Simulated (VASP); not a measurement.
# ZrS2 (P-3m1) in VASP: further runs, part 2 of 4

VASP 6.6.1. The steps go on from the part before.

### Step 3. Electric field gradients, PBE (22.47 Å³/atom)

This run uses another cell than the first one, of 22.47 Å³/atom.

Contents of INCAR:

```
SYSTEM = ZrS2
PREC = Accurate ; ENCUT = 400
EDIFF = 1E-8 ; ISMEAR = -1
SIGMA = 0.01 ; LREAL = .FALSE.
LASPH = .TRUE. ; NELM = 120
ALGO = Normal ; ISIF = 2
LWAVE = .FALSE. ; LCHARG = .FALSE.
GGA = PE ; LEFG = .TRUE.
NBANDS = 19 ; GGA_COMPAT = .FALSE.
```

Contents of KPOINTS:

```
regular mesh
0
G
  10 10 5
  0 0 0
```

Contents of POSCAR:

```
ZrS2
1.0
    3.6420589267      0.0000000000      0.0000000000
   -1.8210294633      3.1541155525      0.0000000000
    0.0000000000      0.0000000000      5.8694353587
Zr S
1 2
Direct
    0.0000000000      0.0000000000      0.0000000000
    0.3333333333      0.6666666667      0.2492000000
    0.6666666667      0.3333333333      0.7508000000
```

Potentials or basis: VASP PAW PBE potentials, release 64 (Zr_sv, S).

Run with:

```bash
$ cat potpaw_PBE.64/Zr_sv/POTCAR potpaw_PBE.64/S/POTCAR > POTCAR
$ mpirun -np 1 vasp_std > vasp.out
```

OUTCAR:

```text
SYSTEM = ZrS2
   PREC = Accurate
   ENCUT = 400
   EDIFF = 1E-8
   ISMEAR = -1
   LREAL = .FALSE.
   LASPH = .TRUE.
   NELM = 120
   ISIF = 2
   GGA = PE

 ion  position               nearest neighbor table
   1  0.000  0.000  0.000-   2 2.56   3 2.56   2 2.56   3 2.56   3 2.56   2 2.56
   2  0.333  0.667  0.249-   1 2.56   1 2.56   1 2.56
   3  0.667  0.333  0.751-   1 2.56   1 2.56   1 2.56

  LATTYP: Found a hexagonal cell.
 ALAT       =     3.6420589267
 C/A-ratio  =     1.6115706738

  Lattice vectors:

 A1 = (   3.6420589267,   0.0000000000,   0.0000000000)
 A2 = (  -1.8210294633,   3.1541155525,   0.0000000000)
 A3 = (   0.0000000000,   0.0000000000,   5.8694353587)

Analysis of symmetry for initial positions (statically):
=====================================================================
 Subroutine PRICEL returns:
 Original cell was already a primitive cell.

 Routine SETGRP: Setting up the symmetry group for a
 hexagonal supercell.

 Subroutine GETGRP returns: Found 12 space group operations
 (whereof 12 operations were pure point group operations)
 out of a pool of 24 trial point group operations.

The static configuration has the point symmetry D_3d.

Analysis of symmetry for dynamics (positions and initial velocities):
=====================================================================
 Subroutine PRICEL returns:
 Original cell was already a primitive cell.

 Routine SETGRP: Setting up the symmetry group for a
 hexagonal supercell.

[... 163 lines left out ...]
      2     -22.2690      2.00000
      3     -22.1074      2.00000
      4     -22.1074      2.00000
      5      -7.9913      2.00000
      6      -6.4871      2.00000
[... 505 lines left out ...]
      6      -6.4727      2.00000
[... 11 lines left out ...]
     18      11.2869      0.00000
     19      12.4620      0.00000

 [... further k-points ...]

------------------------ aborting loop because EDIFF is reached ----------------------------------------

  FORCE on cell =-STRESS in cart. coord.  units (eV):
  Direction    XX          YY          ZZ          XY          YZ          ZX
  --------------------------------------------------------------------------------------
  -------------------------------------------------------------------------------------
  Total        0.8667335      0.8667335      0.7157917      0.0000000      0.0000000      0.0000000
  in kB       20.5956400     20.5956400     17.0089059      0.0000000      0.0000000      0.0000000
  external PRESSURE =      19.4000620 kB  Pullay stress =       0.0000000 kB

 VOLUME and BASIS-vectors are now :
 -----------------------------------------------------------------------------
  energy-cutoff  :      400.00
  volume of cell :       67.42
      direct lattice vectors                 reciprocal lattice vectors
     3.642058927  0.000000000  0.000000000     0.274569967  0.158523044  0.000000000
    -1.821029463  3.154115552  0.000000000     0.000000000  0.317046089  0.000000000
     0.000000000  0.000000000  5.869435359     0.000000000  0.000000000  0.170374140

 POSITION                                       TOTAL-FORCE (eV/Angst)
 -----------------------------------------------------------------------------------
      0.00000      0.00000      0.00000         0.000000     -0.000000      0.000000
     -0.00000      2.10274      1.46266        -0.000000     -0.000000     -0.014140
      1.82103      1.05137      4.40677         0.000000      0.000000      0.014140
 -----------------------------------------------------------------------------------
    total drift:                               -0.000000      0.000000      0.000000

  FREE ENERGIE OF THE ION-ELECTRON SYSTEM (eV)
  ---------------------------------------------------
  free  energy   TOTEN  =       -21.3962438810 eV

  energy  without entropy=      -21.3962438810  energy(sigma->0) =      -21.39624388

 Electric field gradients (V/A^2)
---------------------------------------------------------------------
 ion       V_xx      V_yy      V_zz      V_xy      V_xz      V_yz
---------------------------------------------------------------------
   1       6.960     6.960   -13.919    -0.000    -0.000     0.000
   2      -0.689    -0.689     1.378     0.001    -0.000     0.000
   3      -0.689    -0.689     1.378     0.001    -0.000     0.000
---------------------------------------------------------------------

 Electric field gradients after diagonalization (V/A^2)
 (convention: |V_zz| > |V_xx| > |V_yy|)
----------------------------------------------------------------------
 ion       V_xx      V_yy      V_zz     asymmetry (V_yy - V_xx)/ V_zz
----------------------------------------------------------------------
   1       6.960     6.960   -13.919       0.000
   2      -0.690    -0.688     1.378       0.001
   3      -0.690    -0.688     1.378       0.001
----------------------------------------------------------------------

           NMR quadrupolar parameters

 Cq : quadrupolar parameter    Cq=e*Q*V_zz/h
 eta: asymmetry parameters     (V_yy - V_xx)/ V_zz
 Q  : nuclear electric quadrupole moment in mb (millibarn)
----------------------------------------------------------------------
 ion       Cq(MHz)       eta       Q (mb)
----------------------------------------------------------------------
   1      -0.034       0.000       1.000
   2       0.003       0.001       1.000
   3       0.003       0.001       1.000
----------------------------------------------------------------------
```

stdout:

```text
POSCAR found type information on POSCAR ZrS
 POSCAR found :  2 types and       3 ions
 scaLAPACK will be used
 LDA part: xc-table for (Slater+PW92), standard interpolation
 POSCAR, INCAR and KPOINTS ok, starting setup
 FFT: planning ... GRIDC
 FFT: planning ... GRID_SOFT
 FFT: planning ... GRID
 WAVECAR not read
 entering main loop
ion   1

ion   2

ion   3
```

It took 42 s on 1 thread of Intel Xeon Platinum 8259CL at 2.50GHz (Skylake/Cascade Lake), shared host; peak memory 0.18 GiB.

What came out:

- Free energy: -21.3962 eV
- Pressure: 1.9 GPa
- Largest force: 0.014 eV/Å
- Band gap on the k mesh: 0.85 eV (least direct gap 1.56 eV)
- Largest electric field gradient by atom: Zr -13.9; S +1.4 V/Å²

Forces on the atoms (eV/Å):
```
Zr   0.000  0.000  0.000
S    0.000  0.000 -0.014
S    0.000  0.000  0.014
```

Electric field gradients, principal values (V/Å²):
| atom | least | middle | greatest (by size) |
| --- | --- | --- | --- |
| 1 Zr | 6.960 | 6.960 | -13.919 |
| 2 S | -0.688 | -0.690 | 1.378 |
| 3 S | -0.688 | -0.690 | 1.378 |

Caveat: without QUAD_EFG the Cq values of the log hold for a quadrupole moment of 1 mb, not for the nuclei; this functional lacks dispersion, which binds layers or chains, so the pressure and a relaxed spacing across them are unreliable. A k mesh can miss the band edges.

### Step 4. Electric field gradients, PBE (equal xx and yy strain of +2 %)

Contents of INCAR:

```
ALGO     = Normal         # electronic algorithm
EDIFF    = 1E-8           # SCF threshold, eV
ENCUT    = 400            # plane-wave cutoff, eV
GGA      = PE             # functional
GGA_COMPAT= F            
ISIF     = 2              # what is computed and relaxed
ISMEAR   = -1             # smearing method
LASPH    = T              # aspherical terms in the spheres
LCHARG   = F              # write CHGCAR
LEFG     = T            
LREAL    = F              # projectors in reciprocal space
LWAVE    = F              # write WAVECAR
NBANDS   = 19             # bands
NELM     = 120            # most SCF steps
PREC     = Accurate       # precision mode
SIGMA    = 0.01           # smearing width, eV
```

Contents of KPOINTS:

```
k-points
0
Gamma
  10 10 5
```

Contents of POSCAR:

```
ZrS2
1.0
    3.7025990214      0.0000000000      0.0000000000
   -1.8512995107      3.2065448125      0.0000000000
    0.0000000000      0.0000000000      5.8500000000
Zr S
1 2
Direct
    0.0000000000      0.0000000000      0.0000000000
    0.3333333333      0.6666666667      0.2492000000
    0.6666666667      0.3333333333      0.7508000000
```

Potentials or basis: VASP PAW PBE potentials, release 64 (Zr_sv, S).

Run with:

```bash
$ cat potpaw_PBE.64/Zr_sv/POTCAR potpaw_PBE.64/S/POTCAR > POTCAR
$ mpirun -np 1 vasp_std > vasp.out
```

OUTCAR:

```text
EDIFF = 1E-8
   ENCUT = 400
   GGA = PE
   ISIF = 2
   ISMEAR = -1
   LASPH = T
   LREAL = F
   NELM = 120
   PREC = Accurate

 ion  position               nearest neighbor table
   1  0.000  0.000  0.000-   2 2.59   3 2.59   2 2.59   3 2.59   3 2.59   2 2.59
   2  0.333  0.667  0.249-   1 2.59   1 2.59   1 2.59
   3  0.667  0.333  0.751-   1 2.59   1 2.59   1 2.59

  LATTYP: Found a hexagonal cell.
 ALAT       =     3.7025990214
 C/A-ratio  =     1.5799712489

  Lattice vectors:

 A1 = (   3.7025990214,   0.0000000000,   0.0000000000)
 A2 = (  -1.8512995107,   3.2065448125,   0.0000000000)
 A3 = (   0.0000000000,   0.0000000000,   5.8500000000)

Analysis of symmetry for initial positions (statically):
=====================================================================
 Subroutine PRICEL returns:
 Original cell was already a primitive cell.

 Routine SETGRP: Setting up the symmetry group for a
 hexagonal supercell.

 Subroutine GETGRP returns: Found 12 space group operations
 (whereof 12 operations were pure point group operations)
 out of a pool of 24 trial point group operations.

The static configuration has the point symmetry D_3d.

Analysis of symmetry for dynamics (positions and initial velocities):
=====================================================================
 Subroutine PRICEL returns:
 Original cell was already a primitive cell.

 Routine SETGRP: Setting up the symmetry group for a
 hexagonal supercell.

 Subroutine GETGRP returns: Found 12 space group operations
 (whereof 12 operations were pure point group operations)
 out of a pool of 24 trial point group operations.

The dynamic configuration has the point symmetry D_3d.

 Subroutine INISYM returns: Found 12 space group operations
 (whereof 12 operations are pure point group operations),
 and found     1 'primitive' translations

----------------------------------------------------------------------------------------

                                     Primitive cell

  volume of cell :      69.4544

  direct lattice vectors                    reciprocal lattice vectors
     3.702599021  0.000000000  0.000000000     0.270080555  0.155931081  0.000000000
    -1.851299511  3.206544812  0.000000000     0.000000000  0.311862163  0.000000000
     0.000000000  0.000000000  5.850000000     0.000000000  0.000000000  0.170940171

  length of vectors
     3.702599021  3.702599021  5.850000000     0.311862163  0.311862163  0.170940171

  position of ions in fractional coordinates (direct lattice)
     0.000000000  0.000000000  0.000000000
     0.333333333  0.666666667  0.249200000
     0.666666667  0.333333333  0.750800000

  ion indices of the primitive-cell ions
   primitive index   ion index
                 1           1
                 2           2
                 3           3

[... 79 lines left out ...]
   POTIM  = 0.5000    time-step for ionic-motion
   TEBEG  =    0.0;   TEEND  =   0.0 temperature during run
   PSTRESS=    0.0 pullay stress
   NELECT =      24.0000    total number of electrons
   NUPDOWN=      -1.0000    fix difference up-down
   EMIN   =  10.00;   EMAX   =-10.00  energy-range for DOS
   EFERMI =   0.00;   METHOD = LEGACY
   ISMEAR =    -1;   SIGMA  =   0.01  broadening in eV -4-tet -1-fermi 0-gaus
   EFERMI_NEDOS =   21; number of points for ismear=-14 and -15
   IALGO  =     38    algorithm
   IMIX   =      4    mixing-type and parameters
     AMIX     =   0.40;   BMIX     =  1.00
     AMIX_MAG =   1.60;   BMIX_MAG =  1.00
  volume/ion in A,a.u.               =      23.15       156.23
  Fermi-wavevector in a.u.,A,eV,Ry     =   1.148802  2.170922 17.956244  1.319747
  Thomas-Fermi vector in A             =   2.285475
   LORBIT       =      0    0 simple, 1 ext, 2 COOP (PROOUT), +10 PAW based schemes
   GGA     = PE    functional components
   LHFCALC =     F    Hartree Fock is set to
   AEXX    =    0.0000 exact exchange contribution
   IVDW    =     0    specifies the selected vdW correction
   LEPSILON=     F    determine dielectric tensor
   LRPA    =     F    only Hartree local field effects (RPA)
 non-spin polarized calculation
  energy-cutoff  :      400.00
  volume of cell :       69.45
 maximum number of plane-waves:      1283
   NGX = 13   NGY = 13   NGZ = 19

 number of electron      23.9999999 magnetization

 Free energy of the ion-electron system (eV)
  ---------------------------------------------------
  ext. energy  EPLUGINS =         0.00000000
  ---------------------------------------------------
  free energy    TOTEN  =       -21.39960040 eV

  energy without entropy =      -21.39960040  energy(sigma->0) =      -21.39960040

 E-fermi :   4.8252     XC(G=0):  -9.5173

 val. band max:        4.5715514723   @ k =   0.0000   0.0000   0.0000
 cond. band min:       5.4362937119   @ k =   0.5000   0.0000   0.4000
 fundamental gap:      0.8647422397
 Fermi energy:         4.8252081034

 k-point     1 :       0.0000    0.0000    0.0000
  band No.  band energies     occupation
      1     -44.6169      2.00000
      2     -22.6610      2.00000
      3     -22.5188      2.00000
      4     -22.5188      2.00000
      5      -8.1436      2.00000
      6      -6.6919      2.00000
[... 505 lines left out ...]
      6      -6.7346      2.00000
[... 11 lines left out ...]
     18      10.8357      0.00000
     19      12.1101      0.00000

 [... further k-points ...]

------------------------ aborting loop because EDIFF is reached ----------------------------------------

  FORCE on cell =-STRESS in cart. coord.  units (eV):
  Direction    XX          YY          ZZ          XY          YZ          ZX
  --------------------------------------------------------------------------------------
  -------------------------------------------------------------------------------------
  Total       -0.6510089     -0.6510089     -0.0097961      0.0000000     -0.0000000     -0.0000000
  in kB      -15.0175004    -15.0175004     -0.2259762      0.0000000     -0.0000000     -0.0000000
  external PRESSURE =     -10.0869923 kB  Pullay stress =       0.0000000 kB

 VOLUME and BASIS-vectors are now :
 -----------------------------------------------------------------------------
  energy-cutoff  :      400.00
  volume of cell :       69.45
      direct lattice vectors                 reciprocal lattice vectors
     3.702599021  0.000000000  0.000000000     0.270080555  0.155931081  0.000000000
    -1.851299511  3.206544812  0.000000000     0.000000000  0.311862163  0.000000000
     0.000000000  0.000000000  5.850000000     0.000000000  0.000000000  0.170940171

 POSITION                                       TOTAL-FORCE (eV/Angst)
 -----------------------------------------------------------------------------------
      0.00000      0.00000      0.00000         0.000000      0.000000      0.000000
     -0.00000      2.13770      1.45782        -0.000000     -0.000000     -0.271939
      1.85130      1.06885      4.39218        -0.000000     -0.000000      0.271939
 -----------------------------------------------------------------------------------
    total drift:                                0.000000      0.000000      0.000000

  FREE ENERGIE OF THE ION-ELECTRON SYSTEM (eV)
  ---------------------------------------------------
  free  energy   TOTEN  =       -21.3996004035 eV

  energy  without entropy=      -21.3996004035  energy(sigma->0) =      -21.39960040

 Electric field gradients (V/A^2)
---------------------------------------------------------------------
 ion       V_xx      V_yy      V_zz      V_xy      V_xz      V_yz
---------------------------------------------------------------------
   1       3.932     3.932    -7.864     0.000    -0.000     0.000
   2       0.464     0.465    -0.928     0.001    -0.000     0.000
   3       0.464     0.465    -0.928     0.001    -0.000     0.000
---------------------------------------------------------------------

 Electric field gradients after diagonalization (V/A^2)
 (convention: |V_zz| > |V_xx| > |V_yy|)
----------------------------------------------------------------------
 ion       V_xx      V_yy      V_zz     asymmetry (V_yy - V_xx)/ V_zz
----------------------------------------------------------------------
   1       3.932     3.932    -7.864       0.000
   2       0.465     0.463    -0.928       0.003
   3       0.465     0.463    -0.928       0.003
----------------------------------------------------------------------

           NMR quadrupolar parameters

 Cq : quadrupolar parameter    Cq=e*Q*V_zz/h
 eta: asymmetry parameters     (V_yy - V_xx)/ V_zz
 Q  : nuclear electric quadrupole moment in mb (millibarn)
----------------------------------------------------------------------
 ion       Cq(MHz)       eta       Q (mb)
----------------------------------------------------------------------
   1      -0.019       0.000       1.000
   2      -0.002       0.003       1.000
   3      -0.002       0.003       1.000
----------------------------------------------------------------------
```

Run time: 44 s. Hardware: 1 thread of Intel Xeon Platinum 8259CL at 2.50GHz (Skylake/Cascade Lake), shared host; peak memory 0.19 GiB.

Results:

```yaml
Free_energy: -21.3996 eV
Pressure: -1.0 GPa
Largest_force: 0.272 eV/Å
Band_gap_on_the_k_mesh: 0.86 eV (least direct gap 1.45 eV)
Largest_electric_field_gradient_by_atom: Zr -7.9; S -0.9 V/Å²
```

Forces in eV/Å, atoms in the order of the input:
```
Zr   0.000  0.000  0.000
S    0.000  0.000 -0.272
S    0.000  0.000  0.272
```

Electric field gradients, principal values (V/Å²):
| atom | least | middle | greatest (by size) |
| --- | --- | --- | --- |
| 1 Zr | 3.932 | 3.932 | -7.864 |
| 2 S | 0.463 | 0.465 | -0.928 |
| 3 S | 0.463 | 0.465 | -0.928 |

Caveat: the cell differs from its parent crystal (equal xx and yy strain of +2 %); without QUAD_EFG the Cq values of the log hold for a quadrupole moment of 1 mb, not for the nuclei; this functional lacks dispersion, which binds layers or chains, so the pressure and a relaxed spacing across them are unreliable.

[end of part 2 of 4]
